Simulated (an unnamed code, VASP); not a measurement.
**One calculation of TePb, two programs**

Contents of INCAR:

```
PREC     = Accurate       # precision mode
ENCUT    = 450            # plane-wave cutoff, eV
EDIFF    = 1E-7           # SCF threshold, eV
ISMEAR   = 0              # smearing method
SIGMA    = 0.02           # smearing width, eV
LREAL    = F              # projectors in reciprocal space
LASPH    = T              # aspherical terms in the spheres
NELM     = 120            # most SCF steps
ALGO     = Normal         # electronic algorithm
ISIF     = 2              # what is computed and relaxed
LWAVE    = F              # write WAVECAR
LCHARG   = F              # write CHGCAR
GGA      = PS             # functional
IBRION   = 2              # ionic algorithm
NSW      = 60             # ionic steps
EDIFFG   = -0.002         # ionic threshold
GGA_COMPAT= F            
NELMIN   = 4
```

KPOINTS

```
Automatic mesh
0
Gamma
  6 6 6
```

The input POSCAR:

```
TePb
1.0
   -0.0258356834      3.2155531138      3.2220531437
    3.2155531138     -0.0258356834      3.2220531437
    3.1897174304      3.1897174304      0.0000000000
Pb Te
1 1
Direct
    0.0000000000      0.0000000000      0.0000000000
    0.5000000000      0.5000000000      0.5000000000
```

Input for the unnamed code:

```yaml
crystal:
  lattice:
    - [-0.0258356834, 3.2155531138, 3.2220531437]
    - [3.2155531138, -0.0258356834, 3.2220531437]
    - [3.1897174304, 3.1897174304, 0.0]
  atoms:
    - { symbol: Pb, position: [0.0, 0.0, 0.0] }
    - { symbol: Te, position: [0.5, 0.5, 0.5] }
basis:
  ecutwfc: 420
kpoints:
  mp_grid: { grid: [6, 6, 6] }
hamiltonian:
  xc: pbesol
  pseudopotentials: { kind: paw, paw: { folder: soft_1 } }
scf:
  occupations: { method: gaussian, width: 0.02 }
output:
  forces: true
  stress: true
  eigenvalues: true
relax:
  adjacent_minimum: "off"
  f_tol: 0.002
  max_steps: 40
```

Change from the starting cell: strained cell.

Alike in both runs: task relaxation of the atoms; functional PBEsol; k mesh 6 × 6 × 6; occupations gaussian, width 0.02 eV; no spin polarisation.

```csv
,VASP,unnamed code
version,VASP 6.6.1,unnamed code
potentials or method,"VASP PAW PBE potentials, release 64 (Pb_d, Te)","scalar-relativistic, plane waves, PAW"
plane-wave cutoff (eV),450,420
valence electrons in the cell,20,30
```

|  | VASP | unnamed code | unnamed code less VASP |
| --- | --- | --- | --- |
| gap on the k mesh at the Fermi level, each at its own relaxed structure (eV) | 0.56 | 0.56 | +0.003 |

VASP's potentials were made for PBE, not for PBEsol, and the unnamed code warns of the same on its side. VASP's potentials hold 20 valence electrons a cell and the unnamed code's 30, so a difference there can come from the potentials and not from the codes. The unnamed code's warnings: stress scf threshold loose.

Neither program's run includes spin-orbit coupling. Noted on VASP's run: the relaxation stopped at its first step, so nothing moved.

How long it took:

|  | unnamed code | VASP |
| --- | --- | --- |
| wall time | 1.8 s | not given |
| run on | 4 threads | 1 core |
| processor | Intel Xeon Platinum 8259CL (Skylake/Cascade Lake) | virtual AMD Turin |
| launch command | `dft run input.yaml --threads 4 --pin off --max-ram 10240MiB --backend cpu --events-out ev --progress --plain --runs-dir out` | `mpirun -np 1 vasp_std > vasp.out` |

Each run was timed once on a shared host, so it is rough. The unnamed code's time covers its whole relaxation. The unnamed code was a development build.
